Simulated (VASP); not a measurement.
Set up this calculation in VASP 6.6.1, as the native input.

```
Task                   : single point
Functional             : r2SCAN
Potentials or basis    : VASP PAW PBE potentials, release 64 (V_sv)
Cutoff                 : 550 eV
k mesh                 : 12 × 12 × 12
Occupations            : fermi-dirac, width 0.1 eV
Spin                   : collinear spin, ferromagnetic start
Starting moments       : [1.4] μB
Fixed moment           : 1.4 μB
Dipole correction      : no
Further INCAR settings : ALGO = Normal; EDIFF = 1e-06; NBANDS = 16
```

The system is V.

```
V
1.0
    -1.50798    1.50798    1.50798
     1.50798   -1.50798    1.50798
     1.50798    1.50798   -1.50798
V
1
Direct
  0.00000 0.00000 0.00000
```

The input as run:

POSCAR

```
V
1.0
   -1.5079800000      1.5079800000      1.5079800000
    1.5079800000     -1.5079800000      1.5079800000
    1.5079800000      1.5079800000     -1.5079800000
V
1
Direct
    0.0000000000      0.0000000000      0.0000000000
```

INCAR.step1

```
PREC     = Accurate       # precision mode
ENCUT    = 550            # plane-wave cutoff, eV
ISMEAR   = -1             # smearing method
SIGMA    = 0.1            # smearing width, eV
LREAL    = False          # projectors in reciprocal space
LASPH    = True           # aspherical terms in the spheres
NELM     = 200            # most SCF steps
ISPIN    = 2              # spin polarisation
MAGMOM   = 1.4            # initial moments
NUPDOWN  = 1.4            # fixed moment
LMAXMIX  = 4              # l up to which the mixer works
NBANDS   = 16             # bands
GGA      = PE             # functional
ALGO     = Normal         # electronic algorithm
EDIFF    = 1E-5           # SCF threshold, eV
LWAVE    = True           # write WAVECAR
LCHARG   = False          # write CHGCAR
GGA_COMPAT= False
```

INCAR.step2

```
PREC     = Accurate       # precision mode
ENCUT    = 550            # plane-wave cutoff, eV
EDIFF    = 1E-6           # SCF threshold, eV
ISMEAR   = -1             # smearing method
SIGMA    = 0.1            # smearing width, eV
LREAL    = False          # projectors in reciprocal space
LASPH    = True           # aspherical terms in the spheres
NELM     = 200            # most SCF steps
ALGO     = Normal         # electronic algorithm
ISIF     = 2              # what is computed and relaxed
LWAVE    = False          # write WAVECAR
LCHARG   = True           # write CHGCAR
ISPIN    = 2              # spin polarisation
MAGMOM   = 1.4            # initial moments
LORBIT   = 11             # projections on sites
NUPDOWN  = 1.4            # fixed moment
LMAXMIX  = 4              # l up to which the mixer works
METAGGA  = R2SCAN         # meta-GGA
LMIXTAU  = True         
LELF     = True           # ELF
LVHAR    = True         
NBANDS   = 16             # bands
ISTART   = 1            
GGA_COMPAT= False
```

KPOINTS

```
Automatic mesh
0
Gamma
  12 12 12
```

Potentials or basis: VASP PAW PBE potentials, release 64 (V_sv).

Command:

```bash
$ cat potpaw_PBE.64/V_sv/POTCAR > POTCAR
$ cp INCAR.step1 INCAR
$ mpirun -np 1 vasp_std > vasp.out
$ cp INCAR.step2 INCAR
$ mpirun -np 1 vasp_std > vasp.out
```

Results of the run:

```json
{
 "Pressure": "7.2 GPa",
 "Net moment": "1.40 μB per cell",
 "Site moments": "V +1.20 μB",
 "Valence electrons inside the program's atomic spheres": "V 11.60"
}
```

Caveat: the cell stands under pressure; the PAW data sets were made with another functional, which shifts forces and pressure a little; the total moment is fixed, so each spin has its own Fermi level and the state may be an excited one.

It took 96 s on 1 thread of Intel(R) Xeon(R) Processor (Emerald Rapids) (shared host), peak memory 0.15 GiB.
